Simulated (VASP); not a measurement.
Wanted: the native input for a VASP 6.6.1 run.

- Task: single point
- Functional: PBE
- Potentials or basis: VASP PAW PBE potentials, release 64 (Cs_sv)
- Cutoff: 520 eV
- k mesh: 6 × 6 × 1
- Occupations: gaussian, width 0.1 eV
- Spin: no spin polarisation
- Dipole correction: yes
- k mesh for the DOS: 9 × 9 × 1
- Occupations for the DOS: tetrahedron
- Further INCAR settings: ALGO = Normal; EDIFF = 1e-06; NBANDS = 20

System: Cs, a sheet with vacuum.

```
CELL_PARAMETERS angstrom
9.33666 0.00000 0.00000
-4.66833 8.08579 0.00000
0.00000 0.00000 28.96579
ATOMIC_POSITIONS crystal
Cs 0.33333 0.66667 0.27827
Cs 0.66667 0.33333 0.27411
Cs 0.00000 0.00000 0.27619
```

These files were run (other wordings do the same):

POSCAR

```
Cs
1.0
    9.3366607625      0.0000000000      0.0000000000
   -4.6683303812      8.0857854068      0.0000000000
    0.0000000000      0.0000000000     28.9657889728
Cs
3
Direct
    0.3333333333      0.6666666667      0.2782678744
    0.6666666667      0.3333333333      0.2741078961
    0.0000000000      1.0000000000      0.2761878852
```

INCAR.step1

```
PREC = Accurate
ENCUT = 520
EDIFF = 1E-6
ISMEAR = 0
SIGMA = 0.1
LREAL = F
LASPH = T
NELM = 100
ALGO = Normal
ISIF = 2
LWAVE = F
LCHARG = T
LDIPOL = T
IDIPOL = 3
DIPOL = 0.5 0.5 0.276
GGA = PE
NBANDS = 20
```

KPOINTS.step1

```
Automatic mesh
0
Gamma
  6 6 1
```

INCAR.step2

```
PREC = Accurate
ENCUT = 520
EDIFF = 1E-6
ISMEAR = -5
SIGMA = 0.1
LREAL = F
LASPH = T
NELM = 100
ALGO = Normal
ISIF = 2
LWAVE = F
LCHARG = F
LDIPOL = T
IDIPOL = 3
DIPOL = 0.5 0.5 0.276
GGA = PE
LORBIT = 11
NBANDS = 20
NEDOS = 1001
ICHARG = 11
```

KPOINTS.step2

```
Automatic mesh
0
Gamma
  9 9 1
```

Potentials or basis: VASP PAW PBE potentials, release 64 (Cs_sv).

Run with:

```console
$ cat potpaw_PBE.64/Cs_sv/POTCAR > POTCAR
$ cp INCAR.step1 INCAR
$ cp KPOINTS.step1 KPOINTS
$ mpirun -np 1 vasp_std > vasp.out
$ cp INCAR.step2 INCAR
$ cp KPOINTS.step2 KPOINTS
$ mpirun -np 1 vasp_std > vasp.out
```

It gave:

```json
{
 "Valence electrons inside the program's atomic spheres": "Cs 6.54"
}
```

It took 12 min on 1 thread of Intel(R) Xeon(R) 6975P-C (Granite Rapids) (shared host), peak memory 1.6 GiB.
